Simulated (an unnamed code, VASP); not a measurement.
AlGaAs2: VASP beside the unnamed code

Contents of POSCAR:

```
AlGaAs2
1.0
    4.0155116271      0.0000000000      0.0000000000
    0.0000000000      4.0155116271      0.0000000000
    0.0000000000      0.0000000000      5.6623033930
Al As Ga
1 2 1
Direct
    0.0000000000      0.0000000000      0.0000000000
    0.0000000000      0.5000000000      0.2492713591
    0.5000000000      0.0000000000      0.7507286409
    0.5000000000      0.5000000000      0.5000000000
```

INCAR.step1

```
PREC = Accurate
ENCUT = 400
EDIFF = 1E-5
ISMEAR = -1
SIGMA = 0.2
LREAL = False
LASPH = True
NELM = 120
ALGO = Normal
ISIF = 2
LWAVE = True
LCHARG = False
NBANDS = 21
GGA = PE
GGA_COMPAT = False
```

File INCAR.step2:

```
PREC = Accurate
ENCUT = 400
EDIFF = 1E-6
ISMEAR = -1
SIGMA = 0.2
LREAL = False
LASPH = True
NELM = 120
ALGO = Normal
ISIF = 2
LWAVE = False
LCHARG = False
GGA = PE
LHFCALC = True
HFSCREEN = 0.2079
PRECFOCK = Normal
NBANDS = 21
ISTART = 1
GGA_COMPAT = False
```

File KPOINTS:

```
regular mesh
0
Gamma
  4 4 2
```

Input for the unnamed code:

```yaml
crystal:
  lattice:
    - [4.0155116271, 0.0, 0.0]
    - [0.0, 4.0155116271, 0.0]
    - [0.0, 0.0, 5.662303393]
  atoms:
    - { symbol: Al, position: [0.0, 0.0, 0.0] }
    - { symbol: As, position: [0.0, 0.5, 0.2492713591] }
    - { symbol: Ga, position: [0.5, 0.5, 0.5] }
    - { symbol: As, position: [0.5, 0.0, 0.7507286409] }
kpoints:
  mp_grid: { grid: [4, 4, 2] }
hamiltonian:
  xc: hse06
scf:
  occupations: { method: fermi_dirac, width: 0.2 }
  n_extra_bands: 5
output:
  forces: true
  stress: true
  eigenvalues: true
```

Alike in both runs: task single point; functional HSE06; k mesh 4 × 4 × 2; occupations fermi-dirac, width 0.2 eV; no spin polarisation.

```csv
,VASP,unnamed code
version,VASP 6.6.1,unnamed code
potentials or method,"VASP PAW PBE potentials, release 64 (Al, As, Ga_d)",plane waves
plane-wave cutoff (eV),400,420
valence electrons in the cell,26,46
```

```tsv
	VASP	unnamed code	unnamed code less VASP
rms of the force components (eV/Å)	0.014	0.012	-0.0027
```

VASP's potentials hold 26 valence electrons a cell and the unnamed code's 46, so a difference there can come from the potentials and not from the codes. The unnamed code's warnings: stress exchange threshold loose, stress scf threshold loose.

The k mesh is coarse, so the values compare programs but aren't converged.

Cost of the runs:

- unnamed code: 32 s of wall time on 4 threads of an Arm Neoverse N1, started by `dft run input.yaml --threads 4 --pin off --max-ram 3686MiB --backend cpu --events-out ev --progress --plain --runs-dir out`.

Each run was timed once on a host shared with other jobs, which can slow it. A time includes anything else that the run computed. The unnamed code was a development build. These times show the scale of the cost.
